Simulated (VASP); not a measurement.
# NbAs (P-3m1) in VASP: notebook, part 2 of 2

VASP 6.6.1. The steps go on from the part before.

## (3) Single point, PBE, collinear spin (atoms taken out)

Contents of INCAR:

```
SYSTEM = NbAs
PREC     = Accurate       ! precision mode
ENCUT    = 500            ! plane-wave cutoff, eV
EDIFF    = 1E-6           ! SCF threshold, eV
ISMEAR   = 0              ! smearing method
SIGMA    = 0.1            ! smearing width, eV
LREAL    = .False.        ! projectors in reciprocal space
LASPH    = .True.         ! aspherical terms in the spheres
NELM     = 200            ! most SCF steps
ALGO     = Normal         ! electronic algorithm
ISIF     = 2              ! what is computed and relaxed
LWAVE    = .False.        ! write WAVECAR
LCHARG   = .True.         ! write CHGCAR
ISPIN    = 2              ! spin polarisation
MAGMOM   = 1 1 0 0        ! initial moments
LORBIT   = 11             ! projections on sites
LMAXMIX  = 4              ! l up to which the mixer works
GGA      = PE             ! functional
LELF     = .True.         ! ELF
LVHAR    = .True.       
NBANDS   = 30             ! bands
GGA_COMPAT= .False.
```

Contents of KPOINTS:

```
regular mesh
0
Gamma
  6 6 2
  0 0 0
```

Contents of POSCAR:

```
NbAs
1.0
    3.3113732122      0.0000000000      0.0000000000
   -1.6556866061      2.8677333232      0.0000000000
    0.0000000000      0.0000000000      8.4291566408
Nb As
2 2
Direct
    0.0000000000      0.0000000000      0.6510321825
    0.0000000000      0.0000000000      0.3489678175
    0.3333333333      0.6666666667      0.8531664084
    0.6666666667      0.3333333333      0.1468335916
```

Potentials or basis: VASP PAW PBE potentials, release 64 (Nb_sv, As).

Command:

```console
$ cat potpaw_PBE.64/Nb_sv/POTCAR potpaw_PBE.64/As/POTCAR > POTCAR
$ mpirun -np 1 vasp_std > vasp.out
```

OUTCAR:

```text
SYSTEM = NbAs
   PREC = Accurate
   ENCUT = 500
   EDIFF = 1E-6
   ISMEAR = 0
   LREAL = .False.
   LASPH = .True.
   NELM = 200
   ISIF = 2
   ISPIN = 2
   LORBIT = 11
   GGA = PE

 ion  position               nearest neighbor table
   1  0.000  0.000  0.651-   2 2.55   3 2.56   3 2.56   3 2.56
   2  0.000  0.000  0.349-   1 2.55   4 2.56   4 2.56   4 2.56
   3  0.333  0.667  0.853-   1 2.56   1 2.56   1 2.56
   4  0.667  0.333  0.147-   2 2.56   2 2.56   2 2.56

  LATTYP: Found a hexagonal cell.
 ALAT       =     3.3113732122
 C/A-ratio  =     2.5455169504

  Lattice vectors:

 A1 = (   3.3113732122,   0.0000000000,   0.0000000000)
 A2 = (  -1.6556866061,   2.8677333232,   0.0000000000)
 A3 = (   0.0000000000,   0.0000000000,   8.4291566408)

Analysis of symmetry for initial positions (statically):
=====================================================================
 Subroutine PRICEL returns:
 Original cell was already a primitive cell.

 Routine SETGRP: Setting up the symmetry group for a
 hexagonal supercell.

 Subroutine GETGRP returns: Found 12 space group operations
 (whereof 12 operations were pure point group operations)
 out of a pool of 24 trial point group operations.

The static configuration has the point symmetry D_3d.

Analysis of symmetry for dynamics (positions and initial velocities):
=====================================================================
 Subroutine PRICEL returns:
 Original cell was already a primitive cell.

 Routine SETGRP: Setting up the symmetry group for a
 hexagonal supercell.

 Subroutine GETGRP returns: Found 12 space group operations
 (whereof 12 operations were pure point group operations)
 out of a pool of 24 trial point group operations.

The dynamic configuration has the point symmetry D_3d.

Analysis of structural, dynamic, and magnetic symmetry:
=====================================================================
 Subroutine PRICEL returns:
 Original cell was already a primitive cell.

 Routine SETGRP: Setting up the symmetry group for a
 hexagonal supercell.

 Subroutine GETGRP returns: Found 12 space group operations
 (whereof 12 operations were pure point group operations)
 out of a pool of 24 trial point group operations.

The overall configuration has the point symmetry D_3d.

 Subroutine INISYM returns: Found 12 space group operations
 (whereof 12 operations are pure point group operations),
 and found     1 'primitive' translations

----------------------------------------------------------------------------------------

                                     Primitive cell

  volume of cell :      80.0444

  direct lattice vectors                    reciprocal lattice vectors
     3.311373212  0.000000000  0.000000000     0.301989518  0.174353729  0.000000000
    -1.655686606  2.867733323  0.000000000     0.000000000  0.348707459  0.000000000
     0.000000000  0.000000000  8.429156641     0.000000000  0.000000000  0.118635831

  length of vectors
     3.311373212  3.311373212  8.429156641     0.348707459  0.348707459  0.118635831

  position of ions in fractional coordinates (direct lattice)
     0.000000000  0.000000000  0.651032183
     0.000000000  0.000000000  0.348967817
     0.333333333  0.666666667  0.853166408
     0.666666667  0.333333333  0.146833592

  ion indices of the primitive-cell ions
   primitive index   ion index
[... 66 lines left out ...]
   LREAL  =      F    real-space projection
   EDIFFG = 0.1E-04   stopping-criterion for IOM
   NSW    =      0    number of steps for IOM
   IBRION =     -1    ionic relax: 0-MD 1-quasi-New 2-CG
   NFREE  =      0    steps in history (QN), initial steepest desc. (CG)
   ISIF   =      2    stress and relaxation
   ISYM   =      2    0-nonsym 1-usesym 2-fastsym
   POTIM  = 0.5000    time-step for ionic-motion
   TEBEG  =    0.0;   TEEND  =   0.0 temperature during run
   PSTRESS=    0.0 pullay stress
   NELECT =      36.0000    total number of electrons
   NUPDOWN=      -1.0000    fix difference up-down
   EMIN   =  10.00;   EMAX   =-10.00  energy-range for DOS
   EFERMI =   0.00;   METHOD = LEGACY
   ISMEAR =     0;   SIGMA  =   0.10  broadening in eV -4-tet -1-fermi 0-gaus
   EFERMI_NEDOS =   21; number of points for ismear=-14 and -15
   IALGO  =     38    algorithm
   IMIX   =      4    mixing-type and parameters
     AMIX     =   0.40;   BMIX     =  1.00
     AMIX_MAG =   1.60;   BMIX_MAG =  1.00
  volume/ion in A,a.u.               =      20.01       135.04
  Fermi-wavevector in a.u.,A,eV,Ry     =   1.254292  2.370268 21.405345  1.573248
  Thomas-Fermi vector in A             =   2.388104
   LORBIT       =     11    0 simple, 1 ext, 2 COOP (PROOUT), +10 PAW based schemes
   GGA     = PE    functional components
   LHFCALC =     F    Hartree Fock is set to
   AEXX    =    0.0000 exact exchange contribution
   IVDW    =     0    specifies the selected vdW correction
   LEPSILON=     F    determine dielectric tensor
   LRPA    =     F    only Hartree local field effects (RPA)
 spin polarized calculation
 Gauss-broadening in eV      SIGMA  =   0.10
  energy-cutoff  :      500.00
  volume of cell :       80.04
 maximum number of plane-waves:      2058
   NGX = 13   NGY = 13   NGZ = 31

 number of electron      35.9999998 magnetization      -0.0011139

 number of electron      35.9999998 magnetization       0.0003011

 Free energy of the ion-electron system (eV)
  ---------------------------------------------------
  ext. energy  EPLUGINS =         0.00000000
  ---------------------------------------------------
  free energy    TOTEN  =       -29.06578717 eV

  energy without entropy =      -29.05703575  energy(sigma->0) =      -29.06141146

 E-fermi :   7.5513     XC(G=0): -11.1080

 val. band max:        7.4950349542   @ k =   0.3333   0.0000   0.0000
 cond. band min:       7.6586667996   @ k =   0.1667   0.0000   0.5000
 fundamental gap:      0.1636318454
 Fermi energy:         7.5512768647

 spin component 1

 k-point     1 :       0.0000    0.0000    0.0000
  band No.  band energies     occupation
      1     -47.2013      1.00000
      2     -47.0196      1.00000
      3     -23.8777      1.00000
      4     -23.0799      1.00000
      5     -23.0799      1.00000
      6     -22.9437      1.00000
[... 451 lines left out ...]
     29      15.0687      0.00000
     30      15.0687      0.00000
 Fermi energy:         7.5512768647

 spin component 2

 k-point     1 :       0.0000    0.0000    0.0000
  band No.  band energies     occupation
      1     -47.2013      1.00000
      2     -47.0196      1.00000
      3     -23.8776      1.00000
      4     -23.0799      1.00000
      5     -23.0799      1.00000
      6     -22.9437      1.00000
[... 451 lines left out ...]
     29      15.0687      0.00000
     30      15.0687      0.00000

------------------------ aborting loop because EDIFF is reached ----------------------------------------

  FORCE on cell =-STRESS in cart. coord.  units (eV):
  Direction    XX          YY          ZZ          XY          YZ          ZX
  --------------------------------------------------------------------------------------
  -------------------------------------------------------------------------------------
  Total       -0.0442994     -0.0442994     -0.0369078     -0.0000000      0.0000000      0.0000000
  in kB       -0.8867011     -0.8867011     -0.7387504     -0.0000000      0.0000000      0.0000000
  external PRESSURE =      -0.8373842 kB  Pullay stress =       0.0000000 kB

 VOLUME and BASIS-vectors are now :
 -----------------------------------------------------------------------------
  energy-cutoff  :      500.00
  volume of cell :       80.04
      direct lattice vectors                 reciprocal lattice vectors
     3.311373212  0.000000000  0.000000000     0.301989518  0.174353729  0.000000000
    -1.655686606  2.867733323  0.000000000     0.000000000  0.348707459  0.000000000
     0.000000000  0.000000000  8.429156641     0.000000000  0.000000000  0.118635831

 POSITION                                       TOTAL-FORCE (eV/Angst)
 -----------------------------------------------------------------------------------
      0.00000      0.00000      5.48765        -0.000000     -0.000000      0.031199
      0.00000      0.00000      2.94150         0.000000      0.000000     -0.031199
     -0.00000      1.91182      7.19147         0.000000     -0.000000     -0.017296
      1.65569      0.95591      1.23768        -0.000000      0.000000      0.017296
 -----------------------------------------------------------------------------------
    total drift:                                0.000000      0.000000      0.000000

  FREE ENERGIE OF THE ION-ELECTRON SYSTEM (eV)
  ---------------------------------------------------
  free  energy   TOTEN  =       -29.0657871689 eV

  energy  without entropy=      -29.0570357482  energy(sigma->0) =      -29.06141146

 total charge

# of ion       s       p       d       tot
------------------------------------------
    1        2.179   5.980   2.560  10.719
    2        2.179   5.980   2.560  10.719
    3        1.268   1.452   0.060   2.780
    4        1.268   1.452   0.060   2.780
--------------------------------------------------
tot          6.894  14.864   5.240  26.998

 magnetization (x)

# of ion       s       p       d       tot
------------------------------------------
    1        0.000   0.000  -0.000  -0.000
    2        0.000   0.000  -0.000  -0.000
    3       -0.000   0.000   0.000   0.000
    4       -0.000   0.000   0.000   0.000
--------------------------------------------------
tot          0.000   0.000  -0.000   0.000
```

It used 74 s of CPU time on 1 thread of Intel Xeon 8481C, on a shared host.

What came out:

| Quantity | Value |
| --- | --- |
| Free energy | -29.0658 eV |
| Pressure | -0.1 GPa |
| Largest force | 0.031 eV/Å |
| Band gap on the k mesh | zero (filled and empty bands overlap) |
| Net moment | 0.00 μB per cell |
| Valence electrons inside the program's atomic spheres | Nb 10.72; As 2.78 |

Forces on the atoms (eV/Å):
```
Nb   0.000  0.000  0.031
Nb   0.000  0.000 -0.031
As   0.000  0.000 -0.017
As   0.000  0.000  0.017
```

Caveat: the k points lie up to 0.37 Å⁻¹ apart, too coarse for converged energies and pressures of a metal; the cell differs from its parent crystal (atoms taken out).

The gap in the log of VASP goes by the Fermi energy; the results here count the filled bands.